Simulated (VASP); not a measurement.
# Cm2Te (Fm-3m) in VASP: notebook

Runs on Cm2Te. Level: PBEsol. Tasks: single point.

Program: VASP 6.6.1. These are calculated values, not measurements. Logs are shortened: lines on timing, memory, paths and dates and some standing lists are left out, and cuts for length are marked.

**1. The cell of the first run**

Symmetry: Fm-3m, No. 225, cubic system. Conventional cell: a = 7.226 Å, b = 7.226 Å, c = 7.226 Å, α = 90.00°, β = 90.00°, γ = 90.00°. Within 4.1 Å of Cm (site symmetry -43m) lie 4 Te at 3.13 Å and 6 Cm at 3.61 Å. Within 4.1 Å of Te (site symmetry m-3m) lie 8 Cm at 3.13 Å.

**2. Single point, PBEsol, collinear spin**

Contents of INCAR:

```
SYSTEM = Cm2Te
ALGO = Normal
EDIFF = 1E-7
ENCUT = 520
GGA = PS
ISIF = 2
ISMEAR = 0
ISPIN = 2
LASPH = .True.
LCHARG = .False.
LMAXMIX = 6
LORBIT = 11
LREAL = .False.
LWAVE = .False.
MAGMOM = 7.73 7.73 0
NBANDS = 32
NELM = 150
PREC = Accurate
SIGMA = 0.05
```

Contents of KPOINTS:

```
k-points
0
Gamma
  8 8 8
  0 0 0
```

Contents of POSCAR:

```
Cm2Te
1.0
    0.0000000000      3.6132123834      3.6132123834
    3.6132123834      0.0000000000      3.6132123834
    3.6132123834      3.6132123834      0.0000000000
Cm Te
2 1
Direct
    0.2500000000      0.2500000000      0.2500000000
    0.7500000000      0.7500000000      0.7500000000
    0.0000000000      0.0000000000      0.0000000000
```

Potentials or basis: VASP PAW PBE potentials, release 64 (Cm, Te).

The run is started by

```
$ cat potpaw_PBE.64/Cm/POTCAR potpaw_PBE.64/Te/POTCAR > POTCAR
$ mpirun -np 1 vasp_std > vasp.out
```

OUTCAR:

```text
SYSTEM = Cm2Te
   EDIFF = 1E-7
   ENCUT = 520
   GGA = PS
   ISIF = 2
   ISMEAR = 0
   ISPIN = 2
   LASPH = .True.
   LORBIT = 11
   LREAL = .False.
   NELM = 150
   PREC = Accurate

 ion  position               nearest neighbor table
   1  0.250  0.250  0.250-   3 3.13   3 3.13   3 3.13   3 3.13
   2  0.750  0.750  0.750-   3 3.13   3 3.13   3 3.13   3 3.13
   3  0.000  0.000  0.000-   2 3.13   2 3.13   2 3.13   1 3.13   2 3.13   1 3.13   1 3.13   1 3.13

  LATTYP: Found a face centered cubic cell.
 ALAT       =     7.2264247668

  Lattice vectors:

 A1 = (   0.0000000000,   3.6132123834,   3.6132123834)
 A2 = (   3.6132123834,   0.0000000000,   3.6132123834)
 A3 = (   3.6132123834,   3.6132123834,   0.0000000000)

Analysis of symmetry for initial positions (statically):
=====================================================================
 Subroutine PRICEL returns:
 Original cell was already a primitive cell.

 Routine SETGRP: Setting up the symmetry group for a
 face centered cubic supercell.

 Subroutine GETGRP returns: Found 48 space group operations
 (whereof 48 operations were pure point group operations)
 out of a pool of 48 trial point group operations.

The static configuration has the point symmetry O_h .

Analysis of symmetry for dynamics (positions and initial velocities):
=====================================================================
 Subroutine PRICEL returns:
 Original cell was already a primitive cell.

 Routine SETGRP: Setting up the symmetry group for a
 face centered cubic supercell.

 Subroutine GETGRP returns: Found 48 space group operations
 (whereof 48 operations were pure point group operations)
 out of a pool of 48 trial point group operations.

The dynamic configuration has the point symmetry O_h .

Analysis of structural, dynamic, and magnetic symmetry:
=====================================================================
 Subroutine PRICEL returns:
 Original cell was already a primitive cell.

 Routine SETGRP: Setting up the symmetry group for a
 face centered cubic supercell.

 Subroutine GETGRP returns: Found 48 space group operations
 (whereof 48 operations were pure point group operations)
 out of a pool of 48 trial point group operations.

The overall configuration has the point symmetry O_h .

 Subroutine INISYM returns: Found 48 space group operations
 (whereof 48 operations are pure point group operations),
 and found     1 'primitive' translations

----------------------------------------------------------------------------------------

                                     Primitive cell

  volume of cell :      94.3432

  direct lattice vectors                    reciprocal lattice vectors
     0.000000000  3.613212383  3.613212383    -0.138381016  0.138381016  0.138381016
     3.613212383  0.000000000  3.613212383     0.138381016 -0.138381016  0.138381016
     3.613212383  3.613212383  0.000000000     0.138381016  0.138381016 -0.138381016

  length of vectors
     5.109853956  5.109853956  5.109853956     0.239682950  0.239682950  0.239682950

  position of ions in fractional coordinates (direct lattice)
     0.250000000  0.250000000  0.250000000
     0.750000000  0.750000000  0.750000000
     0.000000000  0.000000000  0.000000000

  ion indices of the primitive-cell ions
   primitive index   ion index
                 1           1
                 2           2
                 3           3

----------------------------------------------------------------------------------------

 KPOINTS: k-points

Automatic generation of k-mesh.
 Grid dimensions read from file:
 generate k-points for:    8    8    8

 Generating k-lattice:

  Cartesian coordinates                     Fractional coordinates (reciprocal lattice)
    -0.017297627  0.017297627  0.017297627     0.125000000  0.000000000  0.000000000
     0.017297627 -0.017297627  0.017297627     0.000000000  0.125000000  0.000000000
     0.017297627  0.017297627 -0.017297627     0.000000000  0.000000000  0.125000000

  Length of vectors
     0.029960369  0.029960369  0.029960369

  Shift w.r.t. Gamma in fractional coordinates (k-lattice)
     0.000000000  0.000000000  0.000000000

 Subroutine IBZKPT returns following result:
 ===========================================

 Found     29 irreducible k-points:

 Following reciprocal coordinates:
            Coordinates               Weight
  0.000000  0.000000  0.000000      1.000000
  0.125000  0.000000  0.000000      8.000000
  0.250000  0.000000  0.000000      8.000000
  0.375000  0.000000  0.000000      8.000000
  0.500000  0.000000  0.000000      4.000000
  0.125000  0.125000  0.000000      6.000000
[... 16 lines left out ...]
  0.500000  0.250000  0.125000     48.000000
 -0.375000  0.250000  0.125000     24.000000
 [... further k-points ...]
   k-points           NKPTS =     29   k-points in BZ     NKDIM =     29   number of bands    NBANDS=     32
   number of dos      NEDOS =    301   number of ions     NIONS =      3
   total plane-waves  NPLWV =  64000
   dimension x,y,z NGX =    40 NGY =   40 NGZ =   40
   dimension x,y,z NGXF=    80 NGYF=   80 NGZF=   80
   ions per type =               2   1
   NGX,Y,Z   is equivalent  to a cutoff of  13.01, 13.01, 13.01 a.u.
   NGXF,Y,Z  is equivalent  to a cutoff of  26.03, 26.03, 26.03 a.u.
 SYSTEM =  Cm2Te
   PREC   = accura    normal or accurate (medium, high low for compatibility)
   ISTART =      0    job   : 0-new  1-cont  2-samecut
   ICHARG =      2    charge: 1-file 2-atom 10-const
   ISPIN  =      2    spin polarized calculation?
   LNONCOLLINEAR =      F non collinear calculations
   LSORBIT =      F    spin-orbit coupling
   LASPH  =      T    aspherical Exc in radial PAW
   ENCUT  =  520.0 eV  38.22 Ry    6.18 a.u.   9.50  9.50  9.50*2*pi/ulx,y,z
   NELM   =    150;   NELMIN=  2; NELMDL= -5     # of ELM steps
   EDIFF  = 0.1E-06   stopping-criterion for ELM
   LREAL  =      F    real-space projection
   EDIFFG = 0.1E-05   stopping-criterion for IOM
   NSW    =      0    number of steps for IOM
   IBRION =     -1    ionic relax: 0-MD 1-quasi-New 2-CG
   NFREE  =      0    steps in history (QN), initial steepest desc. (CG)
   ISIF   =      2    stress and relaxation
   ISYM   =      2    0-nonsym 1-usesym 2-fastsym
   POTIM  = 0.5000    time-step for ionic-motion
   TEBEG  =    0.0;   TEEND  =   0.0 temperature during run
   PSTRESS=    0.0 pullay stress
   NELECT =      42.0000    total number of electrons
   NUPDOWN=      -1.0000    fix difference up-down
   EMIN   =  10.00;   EMAX   =-10.00  energy-range for DOS
   EFERMI =   0.00;   METHOD = LEGACY
   ISMEAR =     0;   SIGMA  =   0.05  broadening in eV -4-tet -1-fermi 0-gaus
   EFERMI_NEDOS =   21; number of points for ismear=-14 and -15
   IALGO  =     38    algorithm
   IMIX   =      4    mixing-type and parameters
     AMIX     =   0.40;   BMIX     =  1.00
     AMIX_MAG =   1.60;   BMIX_MAG =  1.00
  volume/ion in A,a.u.               =      31.45       212.22
  Fermi-wavevector in a.u.,A,eV,Ry     =   1.250032  2.362218 21.260189  1.562580
  Thomas-Fermi vector in A             =   2.384045
   LORBIT       =     11    0 simple, 1 ext, 2 COOP (PROOUT), +10 PAW based schemes
   GGA     = PS    functional components
   LHFCALC =     F    Hartree Fock is set to
   AEXX    =    0.0000 exact exchange contribution
   IVDW    =     0    specifies the selected vdW correction
   LEPSILON=     F    determine dielectric tensor
   LRPA    =     F    only Hartree local field effects (RPA)
 spin polarized calculation
 Gauss-broadening in eV      SIGMA  =   0.05
  energy-cutoff  :      520.00
  volume of cell :       94.34
 maximum number of plane-waves:      2637
 NGX is ok and might be reduce to    40
   NGX = 19   NGY = 19   NGZ = 19

 number of electron      42.0000001 magnetization       8.2891151

 number of electron      41.9999999 magnetization      15.5794057

 Free energy of the ion-electron system (eV)
  ---------------------------------------------------
  ext. energy  EPLUGINS =         0.00000000
  ---------------------------------------------------
  free energy    TOTEN  =       -40.84023946 eV

  energy without entropy =      -40.83755914  energy(sigma->0) =      -40.83889930

 E-fermi :   8.8047     XC(G=0): -10.3757

 val. band max:        8.7999619147   @ k =  -0.1250   0.1250   0.0000
 cond. band min:       8.8088995320   @ k =   0.1250   0.1250   0.0000
 fundamental gap:      0.0089376173
 Fermi energy:         8.8046500105

 spin component 1

 k-point     1 :       0.0000    0.0000    0.0000
  band No.  band energies     occupation
      1     -43.7045      1.00000
      2     -43.6592      1.00000
      3     -13.7750      1.00000
      4     -13.7750      1.00000
      5     -13.7750      1.00000
      6     -13.3613      1.00000
[... 24 lines left out ...]
     31      12.4718      0.00000
     32      12.4722      0.00000
[... 774 lines left out ...]
      2     -43.6815      1.00000
      3     -13.8553      1.00000
      4     -13.8064      1.00000
      5     -13.5943      1.00000
      6     -13.5933      1.00000
[... 24 lines left out ...]
     31      10.1764      0.00000
     32      10.1785      0.00000

 [... further k-points ...]

 spin component 2

 k-point     1 :       0.0000    0.0000    0.0000
  band No.  band energies     occupation
      1     -39.9816      1.00000
      2     -39.9276      1.00000
      3     -10.9651      1.00000
      4     -10.9651      1.00000
      5     -10.9651      1.00000
      6     -10.5110      1.00000
[... 24 lines left out ...]
     31      13.6888      0.00000
     32      13.6888      0.00000
[... 774 lines left out ...]
      2     -39.9541      1.00000
      3     -11.1217      1.00000
      4     -11.0236      1.00000
      5     -10.7784      1.00000
      6     -10.7756      1.00000
[... 24 lines left out ...]
     31      11.7581      0.00000
     32      11.7633      0.00000

 [... further k-points ...]
[... 5 lines left out ...]
  --------------------------------------------------------------------------------------
  -------------------------------------------------------------------------------------
  Total       -0.2775393     -0.2775393     -0.2775393     -0.0000000     -0.0000000      0.0000000
  in kB       -4.7132940     -4.7132940     -4.7132940     -0.0000000     -0.0000000      0.0000000
  external PRESSURE =      -4.7132940 kB  Pullay stress =       0.0000000 kB

 VOLUME and BASIS-vectors are now :
 -----------------------------------------------------------------------------
  energy-cutoff  :      520.00
  volume of cell :       94.34
      direct lattice vectors                 reciprocal lattice vectors
     0.000000000  3.613212383  3.613212383    -0.138381016  0.138381016  0.138381016
     3.613212383  0.000000000  3.613212383     0.138381016 -0.138381016  0.138381016
     3.613212383  3.613212383  0.000000000     0.138381016  0.138381016 -0.138381016

 POSITION                                       TOTAL-FORCE (eV/Angst)
 -----------------------------------------------------------------------------------
      1.80661      1.80661      1.80661         0.000000      0.000000      0.000000
      5.41982      5.41982      5.41982        -0.000000     -0.000000     -0.000000
      0.00000      0.00000      0.00000        -0.000000      0.000000     -0.000000
 -----------------------------------------------------------------------------------
    total drift:                                0.000000     -0.000000      0.000000

  FREE ENERGIE OF THE ION-ELECTRON SYSTEM (eV)
  ---------------------------------------------------
  free  energy   TOTEN  =       -40.8402394619 eV

  energy  without entropy=      -40.8375591404  energy(sigma->0) =      -40.83889930

 total charge

# of ion       s       p       d       f       tot
--------------------------------------------------
    1        2.182   6.185   0.855   6.987  16.208
    2        2.182   6.185   0.855   6.987  16.208
    3        1.347   2.068   0.078   0.000   3.493
--------------------------------------------------
tot          5.710  14.438   1.787  13.974  35.908

 magnetization (x)

# of ion       s       p       d       f       tot
--------------------------------------------------
    1        0.059  -0.069   0.459   6.650   7.099
    2        0.059  -0.069   0.459   6.650   7.099
    3       -0.001  -0.071   0.035   0.000  -0.036
--------------------------------------------------
tot          0.117  -0.210   0.954  13.301  14.162
```

Run time: 6.4 min. Hardware: 1 thread of Intel Xeon Platinum 8259CL at 2.50GHz (Skylake/Cascade Lake), shared host; peak memory 0.39 GiB.

Results:

- Free energy: -40.8402 eV
- Pressure: -0.5 GPa
- Net moment: 15.58 μB per cell
- Site moments: Cm +7.10; Te -0.04 μB
- Valence electrons inside the program's atomic spheres: Cm 16.21; Te 3.49

Caveat: the magnetic or orbital state may not be the lowest; the PAW data sets were made with another functional, which shifts forces and pressure a little; spin-orbit coupling is left out, which moves the levels of the heavy elements.

**3. Single point, PBEsol, collinear spin (30.64 Å³/atom)**

This run uses another cell than the first one, of 30.64 Å³/atom.

Contents of INCAR:

```
SYSTEM = Cm2Te
  PREC = Accurate
  ENCUT = 520
  EDIFF = 1E-6
  ISMEAR = 0
  SIGMA = 0.05
  LREAL = .False.
  LASPH = .True.
  NELM = 150
  ALGO = Normal
  ISIF = 2
  LWAVE = .False.
  LCHARG = .True.
  ISPIN = 2
  MAGMOM = 7.51 7.51 0
  LORBIT = 11
  LMAXMIX = 6
  GGA = PS
  LELF = .True.
  LVHAR = .True.
  NBANDS = 32
```

Contents of KPOINTS:

```
regular mesh
0
Gamma
  8 8 8
  0 0 0
```

Contents of POSCAR:

```
Cm2Te
1.0
    0.0000000000      3.5819820221      3.5819820221
    3.5819820221      0.0000000000      3.5819820221
    3.5819820221      3.5819820221      0.0000000000
Cm Te
2 1
Direct
    0.2500000000      0.2500000000      0.2500000000
    0.7500000000      0.7500000000      0.7500000000
    0.0000000000      0.0000000000      0.0000000000
```

Potentials or basis: VASP PAW PBE potentials, release 64 (Cm, Te).

The run is started by

```
$ cat potpaw_PBE.64/Cm/POTCAR potpaw_PBE.64/Te/POTCAR > POTCAR
$ mpirun -np 1 vasp_std > vasp.out
```

OUTCAR:

```text
SYSTEM = Cm2Te
   PREC = Accurate
   ENCUT = 520
   EDIFF = 1E-6
   ISMEAR = 0
   LREAL = .False.
   LASPH = .True.
   NELM = 150
   ISIF = 2
   ISPIN = 2
   LORBIT = 11
   GGA = PS

 ion  position               nearest neighbor table
   1  0.250  0.250  0.250-   3 3.10   3 3.10   3 3.10   3 3.10
   2  0.750  0.750  0.750-   3 3.10   3 3.10   3 3.10   3 3.10
   3  0.000  0.000  0.000-   2 3.10   2 3.10   2 3.10   1 3.10   2 3.10   1 3.10   1 3.10   1 3.10

  LATTYP: Found a face centered cubic cell.
 ALAT       =     7.1639640442

  Lattice vectors:

 A1 = (   0.0000000000,   3.5819820221,   3.5819820221)
 A2 = (   3.5819820221,   0.0000000000,   3.5819820221)
 A3 = (   3.5819820221,   3.5819820221,   0.0000000000)

Analysis of symmetry for initial positions (statically):
=====================================================================
 Subroutine PRICEL returns:
 Original cell was already a primitive cell.

 Routine SETGRP: Setting up the symmetry group for a
 face centered cubic supercell.

 Subroutine GETGRP returns: Found 48 space group operations
 (whereof 48 operations were pure point group operations)
 out of a pool of 48 trial point group operations.

The static configuration has the point symmetry O_h .

Analysis of symmetry for dynamics (positions and initial velocities):
=====================================================================
 Subroutine PRICEL returns:
 Original cell was already a primitive cell.

 Routine SETGRP: Setting up the symmetry group for a
 face centered cubic supercell.

 Subroutine GETGRP returns: Found 48 space group operations
 (whereof 48 operations were pure point group operations)
 out of a pool of 48 trial point group operations.

The dynamic configuration has the point symmetry O_h .

Analysis of structural, dynamic, and magnetic symmetry:
=====================================================================
 Subroutine PRICEL returns:
 Original cell was already a primitive cell.

[... 154 lines left out ...]
  ext. energy  EPLUGINS =         0.00000000
  ---------------------------------------------------
  free energy    TOTEN  =       -40.83542589 eV

  energy without entropy =      -40.83165306  energy(sigma->0) =      -40.83353948

 E-fermi :   9.0771     XC(G=0): -10.5016

 val. band max:        9.0664330965   @ k =   0.3750   0.3750   0.0000
 cond. band min:       9.0932708961   @ k =   0.2500   0.2500   0.0000
 fundamental gap:      0.0268377997
 Fermi energy:         9.0770857231

 spin component 1

 k-point     1 :       0.0000    0.0000    0.0000
  band No.  band energies     occupation
      1     -43.3826      1.00000
      2     -43.3313      1.00000
      3     -13.4758      1.00000
      4     -13.4758      1.00000
      5     -13.4758      1.00000
      6     -13.0291      1.00000
[... 829 lines left out ...]
     31      10.5095      0.00000
     32      10.5205      0.00000

 [... further k-points ...]

 spin component 2

 k-point     1 :       0.0000    0.0000    0.0000
  band No.  band energies     occupation
      1     -39.6664      1.00000
      2     -39.6054      1.00000
      3     -10.6776      1.00000
      4     -10.6776      1.00000
      5     -10.6776      1.00000
      6     -10.1874      1.00000
[... 829 lines left out ...]
     31      12.0867      0.00000
     32      12.1026      0.00000

 [... further k-points ...]
[... 5 lines left out ...]
  --------------------------------------------------------------------------------------
  -------------------------------------------------------------------------------------
  Total        0.4008058      0.4008058      0.4008058      0.0000000      0.0000000      0.0000000
  in kB        6.9862540      6.9862540      6.9862540      0.0000000      0.0000000      0.0000000
  external PRESSURE =       6.9862540 kB  Pullay stress =       0.0000000 kB

 VOLUME and BASIS-vectors are now :
 -----------------------------------------------------------------------------
  energy-cutoff  :      520.00
  volume of cell :       91.92
      direct lattice vectors                 reciprocal lattice vectors
     0.000000000  3.581982022  3.581982022    -0.139587524  0.139587524  0.139587524
     3.581982022  0.000000000  3.581982022     0.139587524 -0.139587524  0.139587524
     3.581982022  3.581982022  0.000000000     0.139587524  0.139587524 -0.139587524

 POSITION                                       TOTAL-FORCE (eV/Angst)
 -----------------------------------------------------------------------------------
      1.79099      1.79099      1.79099         0.000000      0.000000      0.000000
      5.37297      5.37297      5.37297        -0.000000      0.000000     -0.000000
      0.00000      0.00000      0.00000         0.000000     -0.000000      0.000000
 -----------------------------------------------------------------------------------
    total drift:                                0.000000     -0.000000      0.000000

  FREE ENERGIE OF THE ION-ELECTRON SYSTEM (eV)
  ---------------------------------------------------
  free  energy   TOTEN  =       -40.8354258890 eV

  energy  without entropy=      -40.8316530650  energy(sigma->0) =      -40.83353948

 total charge

# of ion       s       p       d       f       tot
--------------------------------------------------
    1        2.181   6.187   0.884   6.984  16.236
    2        2.181   6.187   0.884   6.984  16.236
    3        1.345   2.082   0.083   0.000   3.509
--------------------------------------------------
tot          5.707  14.456   1.851  13.968  35.981

 magnetization (x)

# of ion       s       p       d       f       tot
--------------------------------------------------
    1        0.057  -0.067   0.456   6.643   7.089
    2        0.057  -0.067   0.456   6.643   7.089
    3       -0.003  -0.068   0.036   0.000  -0.036
--------------------------------------------------
tot          0.111  -0.203   0.948  13.287  14.143
```

Wall time 5.9 min (1 thread of Intel Xeon Platinum 8259CL at 2.50GHz (Skylake/Cascade Lake), shared host); peak memory 0.39 GiB.

What came out:

```
Free energy                                           : -40.8354 eV
Pressure                                              : 0.7 GPa
Net moment                                            : 15.50 μB per cell
Site moments                                          : Cm +7.09; Te -0.04 μB
Valence electrons inside the program's atomic spheres : Cm 16.24; Te 3.51
```

Caveat: the magnetic or orbital state may not be the lowest; the PAW data sets were made with another functional, which shifts forces and pressure a little; spin-orbit coupling is left out, which moves the levels of the heavy elements.
